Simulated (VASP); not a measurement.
# SrAl2O2 (P-3m1) in VASP: a series of runs

The runs below take SrAl2O2 through single point, relaxation of cell and atoms, with PBE.

Everything below comes from runs of VASP 6.6.1. Logs are shortened: lines on timing, memory, paths and dates and some standing lists are left out, and cuts for length are marked.

## (1) The cell of the first run

Symmetry: P-3m1, No. 164, trigonal system. The conventional cell has a = 3.053 Å, b = 3.053 Å, c = 8.336 Å, α = 90.00°, β = 90.00°, γ = 120.00°. Within 3.6 Å of Sr (site symmetry -3m) lie 6 O at 2.69 Å and 6 Sr at 3.05 Å and 6 Al at 3.54 Å. Al (site symmetry 3m) has 3 O at 2.04 Å within 2.7 Å. O (site symmetry 3m) has 3 Al at 2.04 Å and 3 Sr at 2.69 Å within 2.7 Å.

The cell was generated, and may not be a known phase.

## (2) Single point, PBE

File INCAR:

```
PREC = Accurate
ENCUT = 520
EDIFF = 1E-6
ISMEAR = 0
SIGMA = 0.1
LREAL = False
LASPH = True
NELM = 60
ALGO = Normal
ISIF = 2
LWAVE = False
LCHARG = False
GGA = PE
NBANDS = 22
```

File KPOINTS:

```
regular mesh
0
Gamma
  12 12 6
```

File POSCAR:

```
SrAl2O2
1.0
    3.0529398565      0.0000000000      0.0000000000
   -1.5264699283      2.6439234719      0.0000000000
    0.0000000000      0.0000000000      8.3359600404
Sr Al O
1 2 2
Direct
    0.0000000000      0.0000000000      0.0000000000
    0.3333333333      0.6666666667      0.6314423015
    0.6666666667      0.3333333333      0.3685576985
    0.3333333333      0.6666666667      0.2443127700
    0.6666666667      0.3333333333      0.7556872300
```

Potentials or basis: VASP PAW PBE potentials, release 64 (Sr_sv, Al, O).

Run with:

```sh
cat potpaw_PBE.64/Sr_sv/POTCAR potpaw_PBE.64/Al/POTCAR potpaw_PBE.64/O/POTCAR > POTCAR
mpirun -np 1 vasp_std > vasp.out
```

OUTCAR:

```text
PREC = Accurate
   ENCUT = 520
   EDIFF = 1E-6
   ISMEAR = 0
   LREAL = False
   LASPH = True
   NELM = 60
   ISIF = 2
   GGA = PE

 ion  position               nearest neighbor table
   1  0.000  0.000  0.000-   4 2.69   5 2.69   4 2.69   5 2.69   5 2.69   4 2.69   2 3.54   3 3.54
                             2 3.54   3 3.54   2 3.54   3 3.54
   2  0.333  0.667  0.631-   5 2.04   5 2.04   5 2.04   3 2.81   3 2.81   3 2.81   1 3.54   1 3.54
                             1 3.54
   3  0.667  0.333  0.369-   4 2.04   4 2.04   4 2.04   2 2.81   2 2.81   2 2.81   1 3.54   1 3.54
                             1 3.54
   4  0.333  0.667  0.244-   3 2.04   3 2.04   3 2.04   1 2.69   1 2.69   1 2.69
   5  0.667  0.333  0.756-   2 2.04   2 2.04   2 2.04   1 2.69   1 2.69   1 2.69

  LATTYP: Found a hexagonal cell.
 ALAT       =     3.0529398565
 C/A-ratio  =     2.7304697872

  Lattice vectors:

 A1 = (   3.0529398565,   0.0000000000,   0.0000000000)
 A2 = (  -1.5264699283,   2.6439234719,   0.0000000000)
 A3 = (   0.0000000000,   0.0000000000,   8.3359600404)

Analysis of symmetry for initial positions (statically):
=====================================================================
 Subroutine PRICEL returns:
 Original cell was already a primitive cell.

 Routine SETGRP: Setting up the symmetry group for a
 hexagonal supercell.

 Subroutine GETGRP returns: Found 12 space group operations
 (whereof 12 operations were pure point group operations)
 out of a pool of 24 trial point group operations.

The static configuration has the point symmetry D_3d.

Analysis of symmetry for dynamics (positions and initial velocities):
=====================================================================
 Subroutine PRICEL returns:
 Original cell was already a primitive cell.

 Routine SETGRP: Setting up the symmetry group for a
 hexagonal supercell.

 Subroutine GETGRP returns: Found 12 space group operations
 (whereof 12 operations were pure point group operations)
 out of a pool of 24 trial point group operations.

The dynamic configuration has the point symmetry D_3d.

 Subroutine INISYM returns: Found 12 space group operations
 (whereof 12 operations are pure point group operations),
 and found     1 'primitive' translations

----------------------------------------------------------------------------------------

                                     Primitive cell

  volume of cell :      67.2857

  direct lattice vectors                    reciprocal lattice vectors
     3.052939857  0.000000000  0.000000000     0.327553128  0.189112887  0.000000000
    -1.526469928  2.643923472  0.000000000     0.000000000  0.378225773  0.000000000
[... 98 lines left out ...]
   ISYM   =      2    0-nonsym 1-usesym 2-fastsym
   POTIM  = 0.5000    time-step for ionic-motion
   TEBEG  =    0.0;   TEEND  =   0.0 temperature during run
   PSTRESS=    0.0 pullay stress
   NELECT =      28.0000    total number of electrons
   NUPDOWN=      -1.0000    fix difference up-down
   EMIN   =  10.00;   EMAX   =-10.00  energy-range for DOS
   EFERMI =   0.00;   METHOD = LEGACY
   ISMEAR =     0;   SIGMA  =   0.10  broadening in eV -4-tet -1-fermi 0-gaus
   EFERMI_NEDOS =   21; number of points for ismear=-14 and -15
   IALGO  =     38    algorithm
   IMIX   =      4    mixing-type and parameters
     AMIX     =   0.40;   BMIX     =  1.00
     AMIX_MAG =   1.60;   BMIX_MAG =  1.00
  volume/ion in A,a.u.               =      13.46        90.81
  Fermi-wavevector in a.u.,A,eV,Ry     =   1.222231  2.309681 20.325041  1.493848
  Thomas-Fermi vector in A             =   2.357385
   LORBIT       =      0    0 simple, 1 ext, 2 COOP (PROOUT), +10 PAW based schemes
   GGA     = PE    functional components
   LHFCALC =     F    Hartree Fock is set to
   AEXX    =    0.0000 exact exchange contribution
   IVDW    =     0    specifies the selected vdW correction
   LEPSILON=     F    determine dielectric tensor
   LRPA    =     F    only Hartree local field effects (RPA)
 non-spin polarized calculation
 Gauss-broadening in eV      SIGMA  =   0.10
  energy-cutoff  :      520.00
  volume of cell :       67.29
 maximum number of plane-waves:      1843
 NGX is ok and might be reduce to    24

 number of electron      28.0000004 magnetization

 Free energy of the ion-electron system (eV)
  ---------------------------------------------------
  ext. energy  EPLUGINS =         0.00000000
  ---------------------------------------------------
  free energy    TOTEN  =       -26.30192184 eV

  energy without entropy =      -26.28837066  energy(sigma->0) =      -26.29514625

 E-fermi :   8.1010     XC(G=0): -10.7553

 val. band max:        8.0994759675   @ k =   0.2500   0.0833   0.3333
 cond. band min:       8.1067225436   @ k =   0.0000   0.0833   0.3333
 fundamental gap:      0.0072465761
 Fermi energy:         8.1010245210

 k-point     1 :       0.0000    0.0000    0.0000
  band No.  band energies     occupation
      1     -28.4455      2.00000
      2     -13.6494      2.00000
      3     -13.2809      2.00000
      4      -9.9783      2.00000
      5      -9.0989      2.00000
      6      -9.0989      2.00000
[... 589 lines left out ...]
     21      14.3479      0.00000
     22      14.6015      0.00000

 [... further k-points ...]

------------------------ aborting loop because EDIFF is reached ----------------------------------------

  FORCE on cell =-STRESS in cart. coord.  units (eV):
  Direction    XX          YY          ZZ          XY          YZ          ZX
  --------------------------------------------------------------------------------------
  -------------------------------------------------------------------------------------
  Total        0.1073495      0.1073495      0.0977670     -0.0000000      0.0000000      0.0000000
  in kB        2.5561588      2.5561588      2.3279852     -0.0000000      0.0000000      0.0000000
  external PRESSURE =       2.4801009 kB  Pullay stress =       0.0000000 kB

 VOLUME and BASIS-vectors are now :
 -----------------------------------------------------------------------------
  energy-cutoff  :      520.00
  volume of cell :       67.29
      direct lattice vectors                 reciprocal lattice vectors
     3.052939857  0.000000000  0.000000000     0.327553128  0.189112887  0.000000000
    -1.526469928  2.643923472  0.000000000     0.000000000  0.378225773  0.000000000
     0.000000000  0.000000000  8.335960040     0.000000000  0.000000000  0.119962187

 POSITION                                       TOTAL-FORCE (eV/Angst)
 -----------------------------------------------------------------------------------
      0.00000      0.00000      0.00000         0.000000      0.000000      0.000000
     -0.00000      1.76262      5.26368        -0.000000     -0.000000      0.000769
      1.52647      0.88131      3.07228         0.000000      0.000000     -0.000769
     -0.00000      1.76262      2.03658         0.000000     -0.000000      0.026734
      1.52647      0.88131      6.29938        -0.000000      0.000000     -0.026734
 -----------------------------------------------------------------------------------
    total drift:                               -0.000000      0.000000     -0.000000

  FREE ENERGIE OF THE ION-ELECTRON SYSTEM (eV)
  ---------------------------------------------------
  free  energy   TOTEN  =       -26.3019218401 eV

  energy  without entropy=      -26.2883706602  energy(sigma->0) =      -26.29514625
```

It took 4.1 min on 1 thread of Intel Xeon 8259CL, shared host; peak memory 0.29 GiB.

What came out:

```yaml
Free_energy: -26.3019 eV
Pressure: 0.2 GPa
Largest_force: 0.027 eV/Å
Band_gap_on_the_k_mesh: zero (bands 14 and 15 overlap by 2.36 eV)
```

Forces in eV/Å, atoms in the order of the input:
```
Sr   0.000  0.000  0.000
Al   0.000  0.000  0.001
Al   0.000  0.000 -0.001
O    0.000  0.000  0.027
O    0.000  0.000 -0.027
```

Levels at points of the mesh, in eV from the Fermi level:
```tsv
k point	band 10	band 11	band 12	band 13	band 14	band 15	band 16	band 17	band 18	band 19
(0.00, 0.00, 0.00)	-5.37	-5.29	-5.29	-5.07	-0.78	-0.33	0.87	3.26	3.26	5.02
(0.50, 0.00, 0.00)	-6.78	-6.07	-5.96	-2.92	-2.25	-1.13	2.08	2.29	3.61	5.12
(0.00, 0.00, 0.50)	-5.36	-5.30	-5.30	-4.31	-1.72	-0.29	1.65	3.26	3.26	4.40
(0.50, 0.00, 0.50)	-6.35	-6.10	-5.93	-2.67	-2.59	-1.17	1.65	3.07	3.97	4.61
```

## (3) Relaxation of cell and atoms, PBE

This run uses another cell than the first one, of 17.61 Å³/atom.

File INCAR:

```
SYSTEM = SrAl2O2
ALGO     = Normal         ! electronic algorithm
EDIFF    = 1E-7           ! SCF threshold, eV
EDIFFG   = -0.04          ! ionic threshold
ENCUT    = 600            ! plane-wave cutoff, eV
GGA      = PE             ! functional
IBRION   = 2              ! ionic algorithm
ISIF     = 3              ! what is computed and relaxed
ISMEAR   = 0              ! smearing method
LASPH    = .TRUE.         ! aspherical terms in the spheres
LCHARG   = .FALSE.        ! write CHGCAR
LREAL    = .FALSE.        ! projectors in reciprocal space
LWAVE    = .FALSE.        ! write WAVECAR
NELM     = 60             ! most SCF steps
NSW      = 90             ! ionic steps
PREC     = Accurate       ! precision mode
SIGMA    = 0.1            ! smearing width, eV
```

File KPOINTS:

```
k-points
0
G
  6 6 4
  0 0 0
```

File POSCAR:

```
SrAl2O2
1.0
    3.9379397600      0.0000000000      0.0000000000
   -1.9689698800      3.4103558700      0.0000000000
    0.0000000000      0.0000000000      6.5568688900
Sr Al O
1 2 2
Direct
    0.0000000000      0.0000000000      0.0000000000
    0.3333333300      0.6666666700      0.6194559900
    0.6666666700      0.3333333300      0.3805440100
    0.3333333300      0.6666666700      0.2381086100
    0.6666666700      0.3333333300      0.7618913900
```

Potentials or basis: VASP PAW PBE potentials, release 64 (Sr_sv, Al, O).

Run with:

```sh
cat potpaw_PBE.64/Sr_sv/POTCAR potpaw_PBE.64/Al/POTCAR potpaw_PBE.64/O/POTCAR > POTCAR
mpirun -np 1 vasp_std > vasp.out
```

Wall time 35 min (1 thread of Intel Xeon 8259CL, shared host); peak memory 0.27 GiB.

Results (log left out):

| Property | Result |
| --- | --- |
| Free energy | -26.3745 eV |
| Relaxed volume | 13.55 Å³/atom |
| Relaxed cell | a = 3.078 Å, b = 3.078 Å, c = 8.256 Å, α = 90.00°, β = 90.00°, γ = 120.00° |
| Space group after relaxing (to 0.1 Å) | P-3m1 (No. 164) |
| Pressure after relaxing | -0.2 GPa |
| Largest force after relaxing | 0.018 eV/Å |
| Band gap on the k mesh | zero (bands 14 and 15 overlap by 2.28 eV) |

Forces on the atoms (eV/Å):
```
Sr   0.000  0.000  0.000
Al   0.000  0.000  0.002
Al   0.000  0.000 -0.002
O    0.000  0.000  0.018
O    0.000  0.000 -0.018
```

Stress tensor (GPa, compression positive):
```
-0.14  0.00  0.00
 0.00 -0.14  0.00
 0.00  0.00 -0.34
```

Final structure:
```
Sr Al O
1.0
     3.07810    0.00000    0.00000
    -1.53905    2.66571    0.00000
     0.00000    0.00000    8.25636
Sr Al O
1 2 2
Direct
  0.00000 0.00000 0.00000
  0.33333 0.66667 0.63014
  0.66667 0.33333 0.36986
  0.33333 0.66667 0.24021
  0.66667 0.33333 0.75979
```

Levels at points of the mesh, in eV from the Fermi level:
| k point | band 10 | band 11 | band 12 | band 13 | band 14 | band 15 | band 16 | band 17 | band 18 |
| --- | --- | --- | --- | --- | --- | --- | --- | --- | --- |
| (0.00, 0.00, 0.00) | -5.28 | -5.18 | -5.18 | -5.05 | -0.77 | -0.34 | 0.78 | 3.10 | 3.10 |
| (0.50, 0.00, 0.00) | -6.68 | -5.97 | -5.83 | -2.91 | -2.27 | -1.18 | 2.12 | 2.34 | 3.76 |
| (0.00, 0.00, 0.50) | -5.28 | -5.19 | -5.19 | -4.23 | -1.80 | -0.27 | 1.59 | 3.10 | 3.10 |
| (0.50, 0.00, 0.50) | -6.25 | -6.00 | -5.79 | -2.73 | -2.57 | -1.19 | 1.79 | 2.98 | 4.11 |

Caveat: the volume moved by over 15 % at a fixed basis, so the end points are rough.

## (4) Relaxation of cell and atoms, PBE

This run uses another cell than the first one, of 13.51 Å³/atom.

File INCAR:

```
ALGO = Normal
EDIFF = 1E-7
EDIFFG = -0.01
ENCUT = 600
GGA = PE
IBRION = 2
ISIF = 3
ISMEAR = 0
LASPH = True
LCHARG = False
LREAL = False
LWAVE = False
NELM = 80
NSW = 100
PREC = Accurate
SIGMA = 0.1
```

File KPOINTS:

```
k-points
0
Gamma
  12 12 6
```

File POSCAR:

```
SrAl2O2
1.0
    3.0708876433      0.0000000000      0.0000000000
   -1.5354438217      2.6594667113      0.0000000000
    0.0000000000      0.0000000000      8.2728451208
Sr Al O
1 2 2
Direct
    0.0000000000      0.0000000000      0.0000000000
    0.3333333333      0.6666666667      0.6301259207
    0.6666666667      0.3333333333      0.3698740793
    0.3333333333      0.6666666667      0.2405586759
    0.6666666667      0.3333333333      0.7594413241
```

Run with:

```sh
cat potpaw_PBE.64/Sr_sv/POTCAR potpaw_PBE.64/Al/POTCAR potpaw_PBE.64/O/POTCAR > POTCAR
mpirun -np 1 vasp_std > vasp.out
```

Wall time 35 min (1 thread of Intel Xeon 8259CL, shared host); peak memory 0.35 GiB.

Results (log left out):

```yaml
Free_energy: -26.3074 eV
Relaxed_volume: 13.48 Å³/atom
Relaxed_cell: a = 3.054 Å, b = 3.054 Å, c = 8.346 Å, α = 90.00°, β = 90.00°, γ = 120.00°
Space_group_after_relaxing_to_0.1_Å: P-3m1 (No. 164)
Energy_gained_by_relaxing: 2.1 meV/atom
Ionic_steps: 10
Pressure_after_relaxing: 0.0 GPa
Largest_force_after_relaxing: 0.006 eV/Å
Band_gap_on_the_k_mesh: zero (bands 14 and 15 overlap by 2.35 eV)
```

Forces in eV/Å, atoms in the order of the input:
```
Sr   0.000  0.000  0.000
Al   0.000  0.000  0.005
Al   0.000  0.000 -0.005
O    0.000  0.000  0.006
O    0.000  0.000 -0.006
```

The path:
```tsv
step	energy change (eV)	largest force (eV/Å)	pressure (GPa)	volume (Å³)
1	0.0000	0.1638	-0.55	67.56
2	-0.0052	0.1188	0.18	67.11
3	-0.0063	0.0814	0.71	66.81
4	-0.0092	0.0612	0.26	67.17
5	-0.0095	0.0756	0.10	67.32
6	-0.0103	0.0325	-0.10	67.47
7	-0.0104	0.0186	-0.20	67.54
8	-0.0106	0.0011	0.06	67.37
9	-0.0106	0.0030	0.04	67.38
10	-0.0106	0.0064	0.01	67.40
```

Final structure:
```yaml
crystal:
  lattice:
    - [3.05357, 0.00000, 0.00000]
    - [-1.52679, 2.64447, 0.00000]
    - [0.00000, 0.00000, 8.34612]
  atoms:
    - { symbol: Sr, position: [0.00000, 0.00000, 0.00000] }
    - { symbol: Al, position: [0.33333, 0.66667, 0.63136] }
    - { symbol: Al, position: [0.66667, 0.33333, 0.36865] }
    - { symbol: O, position: [0.33333, 0.66667, 0.24491] }
    - { symbol: O, position: [0.66667, 0.33333, 0.75509] }
```

Levels at points of the mesh, in eV from the Fermi level:
| k point | band 12 | band 13 | band 14 | band 15 | band 16 | band 17 |
| --- | --- | --- | --- | --- | --- | --- |
| (0.00, 0.00, 0.00) | -5.29 | -5.06 | -0.80 | -0.33 | 0.87 | 3.26 |
| (0.50, 0.00, 0.00) | -5.96 | -2.90 | -2.24 | -1.13 | 2.07 | 2.30 |
| (0.00, 0.00, 0.50) | -5.30 | -4.30 | -1.72 | -0.29 | 1.65 | 3.26 |
| (0.50, 0.00, 0.50) | -5.93 | -2.65 | -2.58 | -1.16 | 1.64 | 3.07 |

## (5) Summary

```csv
task,cell,k mesh,cutoff (eV),gap on the mesh (eV),pressure (GPa),relaxed volume (Å³/atom),largest force (eV/Å)
single point,"a = 3.053, b = 3.053, c = 8.336 Å, angles 90.0, 90.0, 120.0°, 5 atoms, atomic positions A",12 × 12 × 6,520,none,0.2,-,0.03
relaxation of cell and atoms,"relaxed from a = 3.938, b = 3.938, c = 6.557 Å, angles 90.0, 90.0, 120.0°, 5 atoms, atomic positions B",6 × 6 × 4,600,none,-0.2,13.55,0.02
relaxation of cell and atoms,"relaxed from a = 3.071, b = 3.071, c = 8.273 Å, angles 90.0, 90.0, 120.0°, 5 atoms, atomic positions C",12 × 12 × 6,600,none,0.0,13.48,0.01
```

Alike in all rows: level PBE; potentials or basis VASP PAW PBE potentials, release 64 (Sr_sv, Al, O); no spin polarisation; smearing gaussian 0.1 eV.

Caveats: the volume moved by over 15 % at a fixed basis, so the end points are rough (at least some runs).

Absolute energies hang on the potentials; compare differences alone.

The gap in the log of VASP goes by the Fermi energy; the results here count the filled bands.